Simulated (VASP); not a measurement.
## Os: single point with r2SCAN

Crystal: Os.

```
CELL_PARAMETERS angstrom
-1.59482 1.59482 1.59482
1.59482 -1.59482 1.59482
1.59482 1.59482 -1.59482
ATOMIC_POSITIONS crystal
Os 0.00000 0.00000 0.00000
```

This isn't the form of Os at room conditions, which is hcp.

```
Program                : VASP 6.6.1
Task                   : single point
Functional             : r2SCAN
Potentials or basis    : VASP PAW PBE potentials, release 64 (Os)
Cutoff                 : 520 eV
k mesh                 : 16 × 16 × 16
Occupations            : fermi-dirac, width 0.1 eV
Spin                   : no spin polarisation
Dipole correction      : no
Further INCAR settings : ALGO = Normal; EDIFF = 1e-07; NBANDS = 10
```

| Property | Result |
| --- | --- |
| Pressure | -32.4 GPa |
| Band gap on the k mesh | zero (bands 4 and 5 overlap by 3.73 eV) |

Levels at points of the mesh, in eV from the Fermi level:
| k point | band 1 | band 2 | band 3 | band 4 | band 5 | band 6 | band 7 | band 8 | band 9 |
| --- | --- | --- | --- | --- | --- | --- | --- | --- | --- |
| (0.00, 0.00, 0.00) | -10.36 | -3.03 | -3.03 | -3.03 | 0.00 | 0.00 | 16.91 | 16.91 | 16.91 |
| (0.50, 0.00, 0.00) | -7.01 | -4.85 | -0.20 | -0.19 | 0.50 | 2.68 | 7.98 | 12.96 | 16.55 |
| (0.50, 0.50, 0.50) | -6.44 | -6.44 | 1.99 | 1.99 | 1.99 | 7.68 | 7.68 | 7.68 | 14.35 |

It took 96 s on 1 thread of Oxide Virtual Turin-like Processor (shared host), peak memory 0.13 GiB.

Caveat: the cell stands under tension; the PAW data sets were made with another functional, which shifts forces and pressure a little; spin-orbit coupling is left out, which moves the levels of the heavy elements.
